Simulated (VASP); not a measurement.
The system is Te.

```
Te
1.0
     4.45800    0.00000    0.00000
    -2.22900    3.86074    0.00000
     0.00000    0.00000    5.92500
Te
3
Direct
  0.74500 0.00000 0.33333
  0.00000 0.74500 0.66667
  0.25500 0.25500 0.00000
```

```yaml
Program: VASP 6.6.1
Task: relaxation of cell and atoms
Functional: r2SCAN
Potentials_or_basis: VASP PAW PBE potentials, release 64 (Te)
Cutoff: 550 eV
k_mesh: 9 × 9 × 6
Occupations: gaussian, width 0.02 eV
Spin: no spin polarisation
```

At the start: pressure 2.7 GPa; volume 33.99 Å³/atom.

Where does the relaxation end?

Over 12 steps the energy falls by 16.1 meV/atom and the volume is 36.16 Å³/atom (+6.4 %); space group P3_121 (No. 152, to 0.1 Å) before and after.

Step by step:
```csv
step,energy change (eV),largest force (eV/Å),pressure (GPa),volume (Å³)
1,0.0000,0.4001,2.65,101.98
2,-0.0148,0.2514,-1.79,110.51
3,-0.0424,0.0148,0.01,106.54
4,-0.0424,0.0217,0.06,106.45
5,-0.0446,0.0104,0.06,106.63
6,-0.0476,0.0240,0.06,107.17
7,-0.0476,0.0278,0.06,107.23
8,-0.0478,0.0339,-0.02,107.58
9,-0.0479,0.0418,-0.12,108.04
10,-0.0480,0.0378,-0.11,108.08
11,-0.0483,0.0253,-0.07,108.22
12,-0.0484,0.0006,0.00,108.48
```

Final structure:
```
Te
1.0
     4.60239    0.00000    0.00000
    -2.30119    3.98578    0.00000
     0.00000    0.00000    5.91356
Te
3
Direct
  0.74460 0.00000 0.33333
  0.00000 0.74460 0.66667
  0.25540 0.25540 0.00000
```

Caveat: the PAW data sets were made with another functional, which shifts forces and pressure a little.

Cost: the r2SCAN cell relaxation behind this (3 atoms in its input) needed 80 min on one MPI rank of virtual AMD Turin. Command: `mpirun -np 1 vasp_std > vasp.out`. The host was shared, so the time is rough.
